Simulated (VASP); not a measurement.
# MoS2 (R-3m) in VASP: relaxation of cell and atoms with PBEsol+U

Aim: the relaxation of cell and atoms of MoS2 with PBEsol+U.

Program: VASP 6.6.1. These are calculated values, not measurements. Logs are shortened: lines on timing, memory, paths and dates and some standing lists are left out, and cuts for length are marked.

### 1 The cell of the first run

It takes space group R-3m (No. 166, trigonal). The conventional cell has a = 3.171 Å, b = 3.171 Å, c = 18.345 Å, α = 90.00°, β = 90.00°, γ = 120.00°. Within 3.2 Å of Mo (site symmetry -3m) lie 6 S at 2.39 Å and 6 Mo at 3.17 Å. Within 3.2 Å of S (site symmetry 3m) lie 3 Mo at 2.39 Å and 6 S at 3.17 Å.

### 2 Relaxation of cell and atoms, PBEsol+U

File INCAR:

```
PREC = Accurate
ENCUT = 600
EDIFF = 1E-6
ISMEAR = -1
SIGMA = 0.05
LREAL = False
LASPH = True
NELM = 150
ALGO = Normal
ISIF = 3
LWAVE = False
LCHARG = False
LMAXMIX = 4
LDAU = True
LDAUTYPE = 2
LDAUL = 2 -1
LDAUU = 4 0
LDAUJ = 0 0
LDAUPRINT = 1
GGA = PS
IBRION = 2
NSW = 60
EDIFFG = -0.01
```

File KPOINTS:

```
Automatic mesh
0
Gamma
  10 10 10
```

File POSCAR:

```
MoS2
1.0
    1.5855000000      0.9153888518      6.1149966667
   -1.5855000000      0.9153888518      6.1149966667
    0.0000000000     -1.8307777036      6.1149966667
Mo S
1 2
Direct
    0.0000000000      0.0000000000      0.0000000000
    0.2500000000      0.2500000000      0.2500000000
    0.7500000000      0.7500000000      0.7500000000
```

Potentials or basis: VASP PAW PBE potentials, release 64 (Mo_sv, S).

On the command line:

```bash
$ cat potpaw_PBE.64/Mo_sv/POTCAR potpaw_PBE.64/S/POTCAR > POTCAR
$ mpirun -np 1 vasp_std > vasp.out
```

OUTCAR:

```text
PREC = Accurate
   ENCUT = 600
   EDIFF = 1E-6
   ISMEAR = -1
   LREAL = False
   LASPH = True
   NELM = 150
   ISIF = 3
   GGA = PS
   IBRION = 2
   NSW = 60
   EDIFFG = -0.01

 ion  position               nearest neighbor table
   1  0.000  0.000  0.000-   3 2.39   2 2.39   3 2.39   3 2.39   2 2.39   2 2.39
   2  0.250  0.250  0.250-   1 2.39   1 2.39   1 2.39
   3  0.750  0.750  0.750-   1 2.39   1 2.39   1 2.39

  LATTYP: Found a trigonal (rhomboedric) cell.
 ALAT       =     6.3831756386
 COS(alpha) =     0.8766074614

  Lattice vectors:

 A1 = (   1.5855000000,   0.9153888518,   6.1149966667)
 A2 = (  -1.5855000000,   0.9153888518,   6.1149966667)
 A3 = (   0.0000000000,  -1.8307777036,   6.1149966667)

Analysis of symmetry for initial positions (statically):
=====================================================================
 Subroutine PRICEL returns:
 Original cell was already a primitive cell.

 Routine SETGRP: Setting up the symmetry group for a
 trigonal (rhombohedral) supercell.

 Subroutine GETGRP returns: Found 12 space group operations
 (whereof 12 operations were pure point group operations)
 out of a pool of 12 trial point group operations.

The static configuration has the point symmetry D_3d.

Analysis of symmetry for dynamics (positions and initial velocities):
=====================================================================
 Subroutine PRICEL returns:
 Original cell was already a primitive cell.

 Routine SETGRP: Setting up the symmetry group for a
 trigonal (rhombohedral) supercell.

 Subroutine GETGRP returns: Found 12 space group operations
 (whereof 12 operations were pure point group operations)
 out of a pool of 12 trial point group operations.

The dynamic configuration has the point symmetry D_3d.

 Subroutine INISYM returns: Found 12 space group operations
 (whereof 12 operations are pure point group operations),
 and found     1 'primitive' translations

----------------------------------------------------------------------------------------

                                     Primitive cell

  volume of cell :      53.2500

  direct lattice vectors                    reciprocal lattice vectors
     1.585500000  0.915388852  6.114996667     0.315357931  0.182071986  0.054510796
    -1.585500000  0.915388852  6.114996667    -0.315357931  0.182071986  0.054510796
     0.000000000 -1.830777704  6.114996667     0.000000000 -0.364143973  0.054510796

  length of vectors
     6.383175639  6.383175639  6.383175639     0.368201385  0.368201385  0.368201385

  position of ions in fractional coordinates (direct lattice)
     0.000000000  0.000000000  0.000000000
     0.250000000  0.250000000  0.250000000
     0.750000000  0.750000000  0.750000000

  ion indices of the primitive-cell ions
   primitive index   ion index
                 1           1
                 2           2
                 3           3

----------------------------------------------------------------------------------------

 KPOINTS: Automatic mesh

Automatic generation of k-mesh.
 Grid dimensions read from file:
 generate k-points for:   10   10   10

 Generating k-lattice:

  Cartesian coordinates                     Fractional coordinates (reciprocal lattice)
     0.031535793  0.018207199  0.005451080     0.100000000  0.000000000  0.000000000
    -0.031535793  0.018207199  0.005451080     0.000000000  0.100000000  0.000000000
     0.000000000 -0.036414397  0.005451080     0.000000000  0.000000000  0.100000000

  Length of vectors
     0.036820138  0.036820138  0.036820138

  Shift w.r.t. Gamma in fractional coordinates (k-lattice)
     0.000000000  0.000000000  0.000000000

 Subroutine IBZKPT returns following result:
 ===========================================

 Found    116 irreducible k-points:

 Following reciprocal coordinates:
            Coordinates               Weight
  0.000000  0.000000  0.000000      1.000000
  0.100000  0.000000 -0.000000      6.000000
  0.200000  0.000000 -0.000000      6.000000
  0.300000  0.000000  0.000000      6.000000
  0.400000  0.000000  0.000000      6.000000
  0.500000 -0.000000  0.000000      3.000000
[... 16 lines left out ...]
  0.300000  0.300000  0.000000      6.000000
  0.400000  0.300000  0.000000     12.000000
 [... further k-points ...]
   k-points           NKPTS =    116   k-points in BZ     NKDIM =    116   number of bands    NBANDS=     17
   number of dos      NEDOS =    301   number of ions     NIONS =      3
   total plane-waves  NPLWV = 157464
   dimension x,y,z NGX =    54 NGY =   54 NGZ =   54
   dimension x,y,z NGXF=   108 NGYF=  108 NGZF=  108
   ions per type =               1   2
   NGX,Y,Z   is equivalent  to a cutoff of  14.06, 14.06, 14.06 a.u.
   NGXF,Y,Z  is equivalent  to a cutoff of  28.13, 28.13, 28.13 a.u.
 SYSTEM =  unknown system
   PREC   = accura    normal or accurate (medium, high low for compatibility)
   ISTART =      0    job   : 0-new  1-cont  2-samecut
   ICHARG =      2    charge: 1-file 2-atom 10-const
   ISPIN  =      1    spin polarized calculation?
   LNONCOLLINEAR =      F non collinear calculations
   LSORBIT =      F    spin-orbit coupling
   LASPH  =      T    aspherical Exc in radial PAW
   ENCUT  =  600.0 eV  44.10 Ry    6.64 a.u.  12.75 12.75 12.75*2*pi/ulx,y,z
   NELM   =    150;   NELMIN=  2; NELMDL= -5     # of ELM steps
   EDIFF  = 0.1E-05   stopping-criterion for ELM
   LREAL  =      F    real-space projection
   EDIFFG = -.1E-01   stopping-criterion for IOM
   NSW    =     60    number of steps for IOM
   IBRION =      2    ionic relax: 0-MD 1-quasi-New 2-CG
   NFREE  =      1    steps in history (QN), initial steepest desc. (CG)
   ISIF   =      3    stress and relaxation
   ISYM   =      2    0-nonsym 1-usesym 2-fastsym
   POTIM  = 0.5000    time-step for ionic-motion
   TEBEG  =    0.0;   TEEND  =   0.0 temperature during run
   PSTRESS=    0.0 pullay stress
   NELECT =      26.0000    total number of electrons
   NUPDOWN=      -1.0000    fix difference up-down
   EMIN   =  10.00;   EMAX   =-10.00  energy-range for DOS
   EFERMI =   0.00;   METHOD = LEGACY
   ISMEAR =    -1;   SIGMA  =   0.05  broadening in eV -4-tet -1-fermi 0-gaus
   EFERMI_NEDOS =   21; number of points for ismear=-14 and -15
   IALGO  =     38    algorithm
   IMIX   =      4    mixing-type and parameters
     AMIX     =   0.40;   BMIX     =  1.00
     AMIX_MAG =   1.60;   BMIX_MAG =  1.00
  volume/ion in A,a.u.               =      17.75       119.78
  Fermi-wavevector in a.u.,A,eV,Ry     =   1.289118  2.436081 22.610522  1.661826
  Thomas-Fermi vector in A             =   2.421031
   LORBIT       =      0    0 simple, 1 ext, 2 COOP (PROOUT), +10 PAW based schemes
 LDA+U is selected, type is set to LDAUTYPE =  2
   angular momentum for each species LDAUL =     2   -1
   U (eV)           for each species LDAUU =   4.0  0.0
   J (eV)           for each species LDAUJ =   0.0  0.0
   GGA     = PS    functional components
   LHFCALC =     F    Hartree Fock is set to
   AEXX    =    0.0000 exact exchange contribution
   IVDW    =     0    specifies the selected vdW correction
   LEPSILON=     F    determine dielectric tensor
   LRPA    =     F    only Hartree local field effects (RPA)
 conjugate gradient relaxation of ions
 non-spin polarized calculation
  energy-cutoff  :      600.00
  volume of cell :       53.25
 maximum number of plane-waves:      1800
 NGX is ok and might be reduce to    54

--------------------------------------- Ionic step        1  -------------------------------------------

 number of electron      26.0000000 magnetization

 Free energy of the ion-electron system (eV)
  ---------------------------------------------------
  ext. energy  EPLUGINS =         0.00000000
  ---------------------------------------------------
  free energy    TOTEN  =       -17.83025489 eV

  energy without entropy =      -17.82457481  energy(sigma->0) =      -17.82741485

------------------------ aborting loop because EDIFF is reached ----------------------------------------

  FORCE on cell =-STRESS in cart. coord.  units (eV):
  Direction    XX          YY          ZZ          XY          YZ          ZX
  --------------------------------------------------------------------------------------
  -------------------------------------------------------------------------------------
  Total        1.2620147      1.2620147      2.7232855      0.0000000      0.0000000      0.0000000
  in kB       37.9713164     37.9713164     81.9378217      0.0000000      0.0000000      0.0000000
  external PRESSURE =      52.6268181 kB  Pullay stress =       0.0000000 kB
[... 92 lines left out ...]
  FREE ENERGIE OF THE ION-ELECTRON SYSTEM (eV)
  ---------------------------------------------------
  free  energy   TOTEN  =       -17.8744732119 eV

  energy  without entropy=      -17.8686289083  energy(sigma->0) =      -17.87155106

[... ionic steps 4 to 16 ...]

--------------------------------------- Ionic step       17  -------------------------------------------

 number of electron      26.0000000 magnetization

------------------------ aborting loop because EDIFF is reached ----------------------------------------
[... 63 lines left out ...]
  FREE ENERGIE OF THE ION-ELECTRON SYSTEM (eV)
  ---------------------------------------------------
  free  energy   TOTEN  =       -17.8851124619 eV

  energy  without entropy=      -17.8787669681  energy(sigma->0) =      -17.88193971

atom =   1  type =  1  l = 2

 onsite density matrix

spin component  1

  0.3602 -0.0000  0.0000 -0.0160 -0.0000
 -0.0000  0.4154  0.0000 -0.0000 -0.0160
  0.0000  0.0000  0.3919  0.0000 -0.0000
 -0.0160 -0.0000  0.0000  0.4154 -0.0000
 -0.0000 -0.0160 -0.0000 -0.0000  0.3602

spin component  2

  0.3602 -0.0000  0.0000 -0.0160 -0.0000
 -0.0000  0.4154  0.0000 -0.0000 -0.0160
  0.0000  0.0000  0.3919  0.0000 -0.0000
 -0.0160 -0.0000  0.0000  0.4154 -0.0000
 -0.0000 -0.0160 -0.0000 -0.0000  0.3602

 occupancies and eigenvectors

  o =  0.3560  v =  0.0000  0.2592  0.0000 -0.0000  0.9658  0.0000  0.0000  0.0000  0.0000  0.0000      0.0000  0.0000  0.0000  0.0000  0.0000  0.0000  0.0000  0.0000  0.0000  0.0000
  o =  0.3560  v =  0.0000  0.0000  0.0000  0.0000  0.0000  0.0000  0.2592  0.0000 -0.0000  0.9658      0.0000  0.0000  0.0000  0.0000  0.0000  0.0000  0.0000  0.0000  0.0000  0.0000
  o =  0.3560  v =  0.0000  0.0000  0.0000  0.0000  0.0000 -0.9658  0.0000  0.0000 -0.2592 -0.0000      0.0000  0.0000  0.0000  0.0000  0.0000  0.0000  0.0000  0.0000  0.0000  0.0000
  o =  0.3560  v = -0.9658  0.0000  0.0000 -0.2592 -0.0000  0.0000  0.0000  0.0000  0.0000  0.0000      0.0000  0.0000  0.0000  0.0000  0.0000  0.0000  0.0000  0.0000  0.0000  0.0000
  o =  0.3919  v =  0.0000  0.0000 -1.0000 -0.0000  0.0000  0.0000  0.0000  0.0000  0.0000  0.0000      0.0000  0.0000  0.0000  0.0000  0.0000  0.0000  0.0000  0.0000  0.0000  0.0000
  o =  0.3919  v =  0.0000  0.0000  0.0000  0.0000  0.0000  0.0000  0.0000 -1.0000 -0.0000  0.0000      0.0000  0.0000  0.0000  0.0000  0.0000  0.0000  0.0000  0.0000  0.0000  0.0000
  o =  0.4197  v =  0.0000 -0.9658 -0.0000 -0.0000  0.2592  0.0000  0.0000  0.0000  0.0000  0.0000      0.0000  0.0000  0.0000  0.0000  0.0000  0.0000  0.0000  0.0000  0.0000  0.0000
  o =  0.4197  v =  0.0000  0.0000  0.0000  0.0000  0.0000  0.0000 -0.9658 -0.0000 -0.0000  0.2592      0.0000  0.0000  0.0000  0.0000  0.0000  0.0000  0.0000  0.0000  0.0000  0.0000
  o =  0.4197  v =  0.2592  0.0000  0.0000 -0.9658 -0.0000  0.0000  0.0000  0.0000  0.0000  0.0000      0.0000  0.0000  0.0000  0.0000  0.0000  0.0000  0.0000  0.0000  0.0000  0.0000
  o =  0.4197  v =  0.0000  0.0000  0.0000  0.0000  0.0000  0.2592  0.0000  0.0000 -0.9658 -0.0000      0.0000  0.0000  0.0000  0.0000  0.0000  0.0000  0.0000  0.0000  0.0000  0.0000

--------------------------------------- Ionic step       19  -------------------------------------------

 number of electron      26.0000000 magnetization

 Free energy of the ion-electron system (eV)
  ---------------------------------------------------
  ext. energy  EPLUGINS =         0.00000000
  ---------------------------------------------------
  free energy    TOTEN  =       -17.88513573 eV

  energy without entropy =      -17.87875157  energy(sigma->0) =      -17.88194365

 E-fermi :   7.9106     XC(G=0): -11.1391

 val. band max:        7.9059969606   @ k =   0.5000   0.3000   0.1000
 cond. band min:       7.9217679812   @ k =  -0.2000   0.5000   0.2000
 fundamental gap:      0.0157710206
 Fermi energy:         7.9105810765

 k-point     1 :       0.0000    0.0000    0.0000
  band No.  band energies     occupation
      1     -54.1500      2.00000
      2     -28.2178      2.00000
      3     -28.1358      2.00000
      4     -28.1358      2.00000
      5      -7.2443      2.00000
      6      -5.6341      2.00000
[... 457 lines left out ...]
      4     -28.1522      2.00000
      5      -5.4418      2.00000
      6      -5.2943      2.00000
[... 9 lines left out ...]
     16      10.7594      0.00000
     17      12.2233      0.00000

 [... further k-points ...]

------------------------ aborting loop because EDIFF is reached ----------------------------------------

  FORCE on cell =-STRESS in cart. coord.  units (eV):
  Direction    XX          YY          ZZ          XY          YZ          ZX
  --------------------------------------------------------------------------------------
  -------------------------------------------------------------------------------------
  Total       -0.0043190     -0.0043190      0.0080489      0.0000000      0.0000000      0.0000000
  in kB       -0.1312727     -0.1312727      0.2446382      0.0000000      0.0000000      0.0000000
  external PRESSURE =      -0.0059691 kB  Pullay stress =       0.0000000 kB
[... 18 lines left out ...]
  FREE ENERGIE OF THE ION-ELECTRON SYSTEM (eV)
  ---------------------------------------------------
  free  energy   TOTEN  =       -17.8851357313 eV

  energy  without entropy=      -17.8787515708  energy(sigma->0) =      -17.88194365

 reached required accuracy - stopping structural energy minimisation
```

It took 1.6 h on 1 thread of Intel Xeon Platinum 8259CL at 2.50GHz (Skylake/Cascade Lake), shared host; peak memory 0.53 GiB.

Results:

```yaml
Free_energy: -17.8851 eV
Relaxed_volume: 17.57 Å³/atom
Relaxed_cell: a = 6.371 Å, b = 6.371 Å, c = 6.371 Å, α = 28.69°, β = 28.69°, γ = 28.69°
Space_group_after_relaxing_to_0.1_Å: R-3m (No. 166)
Energy_gained_by_relaxing: 18.3 meV/atom
Ionic_steps: 19
Pressure_after_relaxing: 0.0 GPa
Band_gap_on_the_k_mesh: zero (bands 13 and 14 overlap by 0.49 eV)
```

Forces in eV/Å, atoms in the order of the input:
```
Mo   0.000  0.000  0.000
S    0.000  0.000  0.003
S    0.000  0.000 -0.003
```

Step by step:
```csv
step,energy change (eV),largest force (eV/Å),pressure (GPa),volume (Å³)
1,0.0000,0.9511,5.26,53.25
2,0.0975,1.1783,-9.89,57.86
3,-0.0442,0.1058,-0.93,54.83
4,-0.0443,0.1277,-0.80,54.79
5,-0.0503,0.0770,-0.43,54.33
6,-0.0518,0.0351,-0.12,53.95
7,-0.0518,0.0369,-0.14,53.97
8,-0.0522,0.0600,0.05,53.83
9,-0.0526,0.1114,0.49,53.53
10,-0.0527,0.1082,0.48,53.52
11,-0.0529,0.0994,0.41,53.48
12,-0.0534,0.0822,0.30,53.41
13,-0.0542,0.0475,0.07,53.26
14,-0.0547,0.0215,-0.35,52.95
15,-0.0547,0.0090,-0.27,53.00
16,-0.0548,0.0004,-0.15,52.87
17,-0.0548,0.0090,-0.03,52.76
18,-0.0549,0.0062,-0.04,52.75
19,-0.0549,0.0029,0.00,52.71
```

Final structure:
```xyz
3
Lattice="1.5788 0.9115 6.1048 -1.5788 0.9115 6.1048 0.0000 -1.8230 6.1048" Properties=species:S:1:pos:R:3 pbc="T T T"
Mo    0.0000    0.0000    0.0000
S     0.0000    0.0000    4.5119
S     0.0000    0.0000   13.8026
```

Eigenvalues of the final occupation matrices:
| site | spin | trace | eigenvalues |
| --- | --- | --- | --- |
| site 1 d | 1 | 1.94 | 0.36 0.36 0.39 0.42 0.42 |
| site 1 d | 2 | 1.94 | 0.36 0.36 0.39 0.42 0.42 |

Caveat: the PAW data sets were made with another functional, which shifts forces and pressure a little; U without spin polarisation on a metal has little footing.
